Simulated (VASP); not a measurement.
AlRh, 2 atoms in the cell. It takes space group Pm-3m (No. 221, cubic). The conventional cell has a = 2.978 Å, b = 2.978 Å, c = 2.978 Å, α = 90.00°, β = 90.00°, γ = 90.00°. Within 3.4 Å of Al (site symmetry m-3m) lie 8 Rh at 2.58 Å and 6 Al at 2.98 Å. Rh (site symmetry m-3m) has 8 Al at 2.58 Å and 6 Rh at 2.98 Å within 3.4 Å. 

| Quantity | Value |
| --- | --- |
| Program | VASP 6.6.1 |
| Task | single point |
| Functional | r2SCAN |
| Potentials or basis | VASP PAW PBE potentials, release 64 (Al, Rh_sv_GW) |
| Cutoff | 680 eV |
| k mesh | 14 × 14 × 14 |
| Occupations | fermi-dirac, width 0.08 eV |
| Spin | no spin polarisation |
| Hubbard terms | Rh d U = 2.0 eV |
| Dipole correction | no |
| Further INCAR settings | ALGO = Normal; EDIFF = 1e-06; NBANDS = 17 |

Potentials or basis: VASP PAW PBE potentials, release 64 (Al, Rh_sv_GW).

Run with:

```sh
$ cat potpaw_PBE.64/Al/POTCAR potpaw_PBE.64/Rh_sv_GW/POTCAR > POTCAR
$ cp INCAR.step1 INCAR
$ mpirun -np 1 vasp_std > vasp.out
$ cp INCAR.step2 INCAR
$ mpirun -np 1 vasp_std > vasp.out
```

Hardware: 1 thread of Intel(R) Xeon(R) Platinum 8259CL CPU @ 2.50GHz (Skylake/Cascade Lake) (shared host).

**Question.** How long does it take, and how much memory?

**Answer.** Wall time 5.7 min on 1 thread of Intel(R) Xeon(R) Platinum 8259CL CPU @ 2.50GHz (Skylake/Cascade Lake), on a shared host, peak memory 0.26 GiB. Counts: k points 120.
